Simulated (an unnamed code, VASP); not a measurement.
**K3Ge: VASP beside the unnamed code**

```xyz
4
Lattice="0.0000 4.3110 4.3110 4.3110 0.0000 4.3110 4.3110 4.3110 0.0000" Properties=species:S:1:pos:R:3 pbc="T T T"
Ge    0.0000    0.0000    0.0000
K     4.3110    4.3110    4.3110
K     6.4665    6.4665    6.4665
K     2.1555    2.1555    2.1555
```

Alike in both runs: task relaxation of cell and atoms; functional PBE; k mesh 6 × 6 × 6; occupations fermi-dirac, width 0.05 eV; no spin polarisation.

|  | VASP | unnamed code |
| --- | --- | --- |
| version | VASP 6.6.1 | unnamed code |
| potentials or method | VASP PAW PBE potentials, release 64 (Ge_d, K_sv) | JTH PAW |
| plane-wave cutoff (eV) | 620 | 1080 |
| valence electrons in the cell | 41 | 41 |

The unnamed code gave:

```
gap on the k mesh at the Fermi level, each at its own relaxed structure (eV)  : none
relaxed volume (Å³/atom)                                                      : 40.38
relaxed length of the cell vector where the two differ most in proportion (Å) : 6.113
```

Question: Estimate VASP's values.

Answer: gap on the k mesh at the Fermi level, each at its own relaxed structure (eV): none; relaxed volume (Å³/atom): 40.24; relaxed length of the cell vector where the two differ most in proportion (Å): 6.106.

A gap of «none» marks a metal or a gap that the smearing closes.

Noted on the unnamed code's run: the plane-wave basis is chosen anew once the cell has moved, so the energies of steps on either side of that aren't comparable.

How long it took:

- unnamed code: 37 s of wall time on 2 threads of an Arm Neoverse V1, started by `dft run input.yaml --threads 2 --pin off --max-ram 5632MiB --backend cpu --events-out ev --progress --plain --runs-dir out`.

Each run was timed once on a host shared with other jobs, which can slow it. The unnamed code's time covers its whole relaxation, of 4 steps. The unnamed code was a development build. These times show the scale of the cost.
